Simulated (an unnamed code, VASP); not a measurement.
## K3Ti2: VASP beside the unnamed code

Contents of INCAR:

```
ALGO     = All            # electronic algorithm
EDIFF    = 1E-6           # SCF threshold, eV
ENCUT    = 550            # plane-wave cutoff, eV
GGA      = PE             # functional
GGA_COMPAT= False        
ISEARCH  = 1            
ISIF     = 2              # what is computed and relaxed
ISMEAR   = 0              # smearing method
KPAR     = 4            
LASPH    = True           # aspherical terms in the spheres
LCHARG   = False          # write CHGCAR
LREAL    = False          # projectors in reciprocal space
LWAVE    = False          # write WAVECAR
NBANDS   = 34             # bands
NELM     = 300            # most SCF steps
PREC     = Accurate       # precision mode
SIGMA    = 0.1            # smearing width, eV
```

The input KPOINTS:

```
k-points
0
Gamma
  6 6 4
```

The input POSCAR:

```
K3Ti2
1.0
    5.4484070400      0.0000000000      0.0000000000
   -2.7242035200      4.7184589000      0.0000000000
    0.0000000000      0.0000000000      6.4156609300
K Ti
3 2
Direct
    0.5000000000      0.0000000000      0.5000000000
    0.0000000000      0.5000000000      0.5000000000
    0.5000000000      0.5000000000      0.5000000000
    0.0000000000      0.0000000000      0.3267811700
    0.0000000000      0.0000000000      0.6732188300
```

Input for the unnamed code:

```yaml
crystal:
  lattice:
    - [5.44840704, 0.0, 0.0]
    - [-2.72420352, 4.7184589, 0.0]
    - [0.0, 0.0, 6.41566093]
  atoms:
    - { symbol: K, position: [0.5, 0.0, 0.5] }
    - { symbol: K, position: [0.0, 0.5, 0.5] }
    - { symbol: K, position: [0.5, 0.5, 0.5] }
    - { symbol: Ti, position: [0.0, 0.0, 0.32678117] }
    - { symbol: Ti, position: [0.0, 0.0, 0.67321883] }
basis:
  ecutwfc: 420
kpoints:
  mp_grid: { grid: [6, 6, 4] }
hamiltonian:
  xc: pbe
scf:
  occupations: { method: gaussian, width: 0.1 }
  lower_state_search: "off"
output:
  forces: true
  stress: true
  eigenvalues: true
```

Alike in both runs: task single point; functional PBE; k mesh 6 × 6 × 4; occupations gaussian, width 0.1 eV; no spin polarisation.

```csv
,VASP,unnamed code
version,VASP 6.6.1,unnamed code
potentials or method,"VASP PAW PBE potentials, release 64 (K_sv, Ti_sv)","scalar-relativistic, plane waves, PAW"
plane-wave cutoff (eV),550,420
valence electrons in the cell,51,51
```

```tsv
	VASP	unnamed code	unnamed code less VASP
gap on the k mesh at the Fermi level (eV)	none	none	-
pressure (GPa)	13.7	13.3	-0.33
traceless stress, the component that is largest in VASP (GPa)	-15.16	-15.22	-0.063
rms of the force components (eV/Å)	0.484	0.425	-0.0582
```

Atom by atom the forces differ by 0.058 eV/Å (rms over components). A gap of «none» marks a metal or a gap that the smearing closes.

How long it took:

|  | VASP | unnamed code |
| --- | --- | --- |
| wall time | not given | 1.9 s |
| run on | 4 cores (one MPI rank each) | 1 thread |
| processor | Intel Xeon Platinum 8259CL (Skylake/Cascade Lake) | AMD EPYC 9R45 (Zen 5) |
| launch command | `mpirun -np 4 vasp_std > vasp.out` | `dft run input.yaml --threads 1 --pin off --max-ram 2560MiB --backend cpu --events-out ev --progress --plain --runs-dir out` |

Each run was timed once on a shared host, so it is rough. A run may also have computed things that aren't shown. The unnamed code was a development build.
